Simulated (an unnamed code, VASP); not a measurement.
# One calculation of Al3Cu, two programs

Contents of INCAR:

```
SYSTEM = Al3Cu
PREC = Accurate ; ENCUT = 520
EDIFF = 1E-6 ; ISMEAR = 0
SIGMA = 0.1 ; LREAL = .FALSE.
LASPH = .TRUE. ; NELM = 100
ALGO = Fast ; ISIF = 2
LWAVE = .FALSE. ; LCHARG = .FALSE.
GGA = PS ; NBANDS = 18
```

Contents of KPOINTS:

```
Automatic mesh
0
G
  12 12 12
  0 0 0
```

POSCAR

```
Al3Cu
1.0
    3.7718936350      0.0000000000      0.0000000000
    0.0000000000      3.7718936350      0.0000000000
    0.0000000000      0.0000000000      3.7718936350
Al Cu
3 1
Direct
    0.0000000000      0.5000000000      0.5000000000
    0.5000000000      0.0000000000      0.5000000000
    0.5000000000      0.5000000000      0.0000000000
    0.0000000000      0.0000000000      0.0000000000
```

Input for the unnamed code:

```yaml
crystal:
  lattice:
    - [3.771893635, 0.0, 0.0]
    - [0.0, 3.771893635, 0.0]
    - [0.0, 0.0, 3.771893635]
  atoms:
    - { symbol: Al, position: [0.0, 0.5, 0.5] }
    - { symbol: Al, position: [0.5, 0.0, 0.5] }
    - { symbol: Al, position: [0.5, 0.5, 0.0] }
    - { symbol: Cu, position: [0.0, 0.0, 0.0] }
basis:
  ecutwfc: 420
kpoints:
  mp_grid: { grid: [12, 12, 12] }
hamiltonian:
  xc: pbesol
scf:
  occupations: { method: gaussian, width: 0.1 }
output:
  forces: true
  stress: true
  eigenvalues: true
```

Alike in both runs: task single point; functional PBEsol; k mesh 12 × 12 × 12; occupations gaussian, width 0.1 eV; no spin polarisation.

|  | VASP | unnamed code |
| --- | --- | --- |
| version | VASP 6.6.1 | unnamed code |
| potentials or method | VASP PAW PBE potentials, release 64 (Al, Cu) | scalar-relativistic, plane waves, PAW |
| plane-wave cutoff (eV) | 520 | 420 |
| valence electrons in the cell | 20 | 28 |

```csv
,VASP,unnamed code,unnamed code less VASP
gap on the k mesh at the Fermi level (eV),none,none,-
pressure (GPa),11.7,11.7,-0.02
```

VASP's potentials were made for PBE, not for PBEsol. A gap of «none» marks a metal or a gap that the smearing closes. The functional is the same, so the differences come from potentials, cutoffs and numerics. VASP's potentials hold 20 valence electrons a cell and the unnamed code's 28, so a difference there can come from the potentials and not from the codes.

Run times:

- unnamed code: 3.9 s of wall time on 1 thread of an Intel Xeon 6975P-C (Granite Rapids), started by `dft run input.yaml --threads 1 --pin off --max-ram 2560MiB --backend cpu --events-out ev --progress --plain --runs-dir out`.

Each run was timed once on a shared host, so it is rough. A run may also have computed things that aren't shown. The unnamed code was a development build. These times show the scale of the cost.
